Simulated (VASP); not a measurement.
Set up this calculation in VASP 6.6.1, as the native input.

| Item | Value |
| --- | --- |
| Task | single point |
| Functional | PBE |
| Potentials or basis | VASP PAW PBE potentials, release 64 (Cu_sv_GW, Br, N) |
| Cutoff | 820 eV |
| k mesh | 2 × 2 × 2 |
| Occupations | gaussian, width 0.1 eV |
| Spin | collinear spin, ferromagnetic start |
| Starting moments | [0.0, 0.19, 0.19, 1.73, 1.73] μB |
| Dipole correction | no |
| Further INCAR settings | ALGO = Normal; EDIFF = 1e-06; NBANDS = 34 |

The structure of CuBr2N2 lies in POSCAR:

```
CuBr2N2
1.0
    3.8371950000     -3.8872890000      0.0000000000
    3.8371950000      3.8872890000      0.0000000000
   -0.7380830000      0.0000000000      3.9625100000
Cu Br N
1 2 2
Direct
    0.0000000000      0.0000000000      0.0000000000
    0.7527280000      0.7527280000      0.5777260000
    0.2472720000      0.2472720000      0.4222740000
    0.2410870000      0.7589130000      0.0000000000
    0.7589130000      0.2410870000      0.0000000000
```

One way to write it, as run:

INCAR

```
SYSTEM = CuBr2N2
PREC = Accurate
ENCUT = 820
EDIFF = 1E-6
ISMEAR = 0
SIGMA = 0.1
LREAL = .FALSE.
LASPH = .TRUE.
NELM = 200
ALGO = Normal
ISIF = 2
LWAVE = .FALSE.
LCHARG = .FALSE.
ISPIN = 2
MAGMOM = 0 0.19 0.19 1.73 1.73
LORBIT = 11
LMAXMIX = 4
GGA = PE
NBANDS = 34
GGA_COMPAT = .FALSE.
```

KPOINTS

```
regular mesh
0
G
  2 2 2
  0 0 0
```

Potentials or basis: VASP PAW PBE potentials, release 64 (Cu_sv_GW, Br, N).

Launch:

```bash
$ cat potpaw_PBE.64/Cu_sv_GW/POTCAR potpaw_PBE.64/Br/POTCAR potpaw_PBE.64/N/POTCAR > POTCAR
$ mpirun -np 1 vasp_std > vasp.out
```

Results of the run:

| Property | Result |
| --- | --- |
| Pressure | 0.6 GPa |
| Largest force | 0.176 eV/Å |
| Band gap on the k mesh | 0.11 eV |
| Net moment | 4.97 μB per cell |
| Site moments | Cu +0.11; Br +0.19; N +1.50 μB |
| Valence electrons inside the program's atomic spheres | Cu 17.57; Br 4.80; N 3.33 |

Caveat: the k points lie up to 0.79 Å⁻¹ apart; a cell with one magnetic atom can't hold antiferromagnetic order, which such compounds often take.

Run time: 7.2 min on 1 thread of Intel(R) Xeon(R) 6975P-C (Granite Rapids), with other jobs on the host, peak memory 0.47 GiB.
